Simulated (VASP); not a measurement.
Set up this calculation in VASP 6.6.1, as the native input.

| Item | Value |
| --- | --- |
| Task | single point |
| Functional | PBE |
| Potentials or basis | VASP PAW PBE potentials, release 64 (K_sv, Al, As) |
| Cutoff | 520 eV |
| k mesh | 6 × 6 × 6 |
| Occupations | gaussian, width 0.1 eV |
| Spin | no spin polarisation |
| Dipole correction | no |
| Further INCAR settings | ALGO = Normal; EDIFF = 1e-07; NBANDS = 38 |

The structure of KAlAs3 lies in POSCAR:

```
KAlAs3
1.0
    6.2020064336      0.0000000000      0.0000000000
   -3.1010032168      5.3710951259      0.0000000000
    0.0000000000      0.0000000000      7.2336618275
K Al As
2 2 6
Direct
    0.3333333333      0.6666666667      0.7500000000
    0.6666666667      0.3333333333      0.2500000000
    0.0000000000      0.0000000000      0.5000000000
    0.0000000000      0.0000000000      0.0000000000
    0.1863327130      0.3726654261      0.2500000000
    0.8136672870      0.1863327130      0.7500000000
    0.8136672870      0.6273345739      0.7500000000
    0.1863327130      0.8136672870      0.2500000000
    0.6273345739      0.8136672870      0.2500000000
    0.3726654261      0.1863327130      0.7500000000
```

One way to write it, as run:

INCAR

```
SYSTEM = KAlAs3
  ALGO = Normal
  EDIFF = 1E-7
  ENCUT = 520
  GGA = PE
  ISIF = 2
  ISMEAR = 0
  LASPH = .True.
  LCHARG = .True.
  LELF = .True.
  LREAL = .False.
  LVHAR = .True.
  LWAVE = .False.
  NBANDS = 38
  NELM = 100
  PREC = Accurate
  SIGMA = 0.1
```

KPOINTS

```
k-points
0
Gamma
  6 6 6
  0 0 0
```

Potentials or basis: VASP PAW PBE potentials, release 64 (K_sv, Al, As).

The run is started by

```bash
$ cat potpaw_PBE.64/K_sv/POTCAR potpaw_PBE.64/Al/POTCAR potpaw_PBE.64/As/POTCAR > POTCAR
$ mpirun -np 1 vasp_std > vasp.out
```

Results of the run:

```json
{"Pressure": "0.1 GPa", "Largest force": "0.004 eV/Å", "Band gap on the k mesh": "zero (bands 27 and 28 overlap by 2.25 eV)"}
```

Run time: 4 min on 1 thread of Intel(R) Xeon(R) Platinum 8488C (Sapphire Rapids), with other jobs on the host, peak memory 0.48 GiB.
